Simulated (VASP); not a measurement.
Write the native input for VASP 6.6.1 that does the following.

```
Task                   : single point
Functional             : PBE
Potentials or basis    : VASP PAW PBE potentials, release 64 (Ho_3, F), 4f in core
Cutoff                 : 600 eV
k mesh                 : 12 × 12 × 4
Occupations            : gaussian, width 0.1 eV
Spin                   : no spin polarisation
Dipole correction      : no
Further INCAR settings : ALGO = Normal; EDIFF = 1e-06; NBANDS = 28
```

The structure of Ho3F2 lies in POSCAR:

```
Ho3F2
1.0
    3.7956726354      0.0000000000      0.0000000000
   -1.8978363177      3.2871489267      0.0000000000
    0.0000000000      0.0000000000      9.0582738243
Ho F
3 2
Direct
    0.0000000000      0.0000000000      0.0000000000
    0.3333333333      0.6666666667      0.6580719451
    0.6666666667      0.3333333333      0.3419280549
    0.3333333333      0.6666666667      0.9293107115
    0.6666666667      0.3333333333      0.0706892885
```

These files were run (other wordings do the same):

INCAR

```
SYSTEM = Ho3F2
PREC = Accurate
ENCUT = 600
EDIFF = 1E-6
ISMEAR = 0
SIGMA = 0.1
LREAL = .False.
LASPH = .True.
NELM = 200
ALGO = Normal
ISIF = 2
LWAVE = .False.
LCHARG = .True.
GGA = PE
LELF = .True.
LVHAR = .True.
NBANDS = 28
GGA_COMPAT = .False.
LMAXMIX = 6
```

KPOINTS

```
Automatic mesh
0
Gamma
  12 12 4
  0 0 0
```

Potentials or basis: VASP PAW PBE potentials, release 64 (Ho_3, F), 4f in core.

Run with:

```console
$ cat potpaw_PBE.64/Ho_3/POTCAR potpaw_PBE.64/F/POTCAR > POTCAR
$ mpirun -np 1 vasp_std > vasp.out
```

It gave:

```yaml
Pressure: 0.5 GPa
Largest_force: 0.043 eV/Å
Band_gap_on_the_k_mesh: zero (an odd number of electrons rules out a gap without spin polarisation)
```

Caveat: spin-orbit coupling is left out, which moves the levels of the heavy elements; the 4f electrons are frozen in the core, so they carry no moment and show no levels; an odd number of electrons without spin polarisation forces a metal; a magnetic or distorted state may lie lower; the run has no spin polarisation.

Wall time 4.2 min on 1 thread of AMD EPYC 7R13 Processor (Zen 3), with other jobs on the host, peak memory 0.36 GiB.
